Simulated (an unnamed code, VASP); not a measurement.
## MgIF in VASP and in the unnamed code

The input INCAR:

```
SYSTEM = MgIF
PREC = Accurate
ENCUT = 520
EDIFF = 1E-6
ISMEAR = 0
SIGMA = 0.01
LREAL = .FALSE.
LASPH = .TRUE.
NELM = 80
ALGO = Normal
ISIF = 2
LWAVE = .FALSE.
LCHARG = .FALSE.
LDIPOL = .TRUE.
IDIPOL = 3
DIPOL = 0.5 0.5 0.308
GGA = CA
NBANDS = 15
```

File KPOINTS:

```
Automatic mesh
0
G
  12 12 1
  0 0 0
```

File POSCAR:

```
MgIF
1.0
    3.7136411661      0.0000000000      0.0000000000
   -1.8568205830      3.2161075904      0.0000000000
    0.0000000000      0.0000000000     29.2555049944
Mg F I
1 1 1
Direct
    0.0000000000      0.0000000000      0.3194890885
    0.3333333333      0.6666666667      0.3460913334
    0.6666666667      0.3333333333      0.2573228063
```

Input for the unnamed code:

```yaml
crystal:
  lattice:
    - [3.7136411661, 0.0, 0.0]
    - [-1.856820583, 3.2161075904, 0.0]
    - [0.0, 0.0, 29.2555049944]
  atoms:
    - { symbol: Mg, position: [0.0, 0.0, 0.3194890885] }
    - { symbol: F, position: [0.3333333333, 0.6666666667, 0.3460913334] }
    - { symbol: I, position: [0.6666666667, 0.3333333333, 0.2573228063] }
  periodic: [true, true, false]
kpoints:
  mp_grid: { grid: [12, 12, 1] }
  band_path:
    path: [[0.0, 0.0, 0.0], [0.5, 0.0, 0.0], [0.3333333333, 0.3333333333, 0.0]]
    npoints: 1
hamiltonian:
  xc: lda
scf:
  occupations: { method: fixed }
  n_extra_bands: 4
output:
  forces: true
  stress: true
  eigenvalues: true
```

Alike in both runs: task single point; functional LDA; k mesh 12 × 12 × 1; no spin polarisation.

|  | VASP | unnamed code |
| --- | --- | --- |
| version | VASP 6.6.1 | unnamed code |
| potentials or method | VASP PAW LDA potentials, release 64 (Mg, F, I) | plane waves, PAW |
| plane-wave cutoff (eV) | 520 | 420 |
| occupations | gaussian, width 0.01 eV | fixed |
| valence electrons in the cell | 16 | 34 |

|  | VASP | unnamed code | unnamed code less VASP |
| --- | --- | --- | --- |
| gap on the k mesh at the Fermi level (eV) | 1.34 | 1.36 | +0.023 |
| rms of the force components (eV/Å) | 0.124 | 0.115 | -0.0083 |

LDA's correlation is that of Perdew and Zunger in VASP and of Perdew and Wang (1992) in the unnamed code. Atom by atom the forces differ by 0.008 eV/Å (rms over components). VASP's potentials hold 16 valence electrons a cell and the unnamed code's 34, so a difference there can come from the potentials and not from the codes.

Spin-orbit coupling is off throughout.

Time and hardware:

|  | VASP | unnamed code |
| --- | --- | --- |
| wall time | not given | 1.9 s |
| run on | 1 core | 4 threads |
| processor | AMD EPYC 9R45 (Zen 5) | AMD EPYC 9R45 (Zen 5) |
| launch command | `mpirun -np 1 vasp_std > vasp.out` | `dft run input.yaml --threads 4 --pin off --max-ram 5529MiB --backend cpu --events-out ev --progress --plain --runs-dir out` |

Each run was timed once on a host shared with other jobs, which can slow it. A run may also have computed things that aren't shown. The unnamed code was a development build. These times show the scale of the cost.
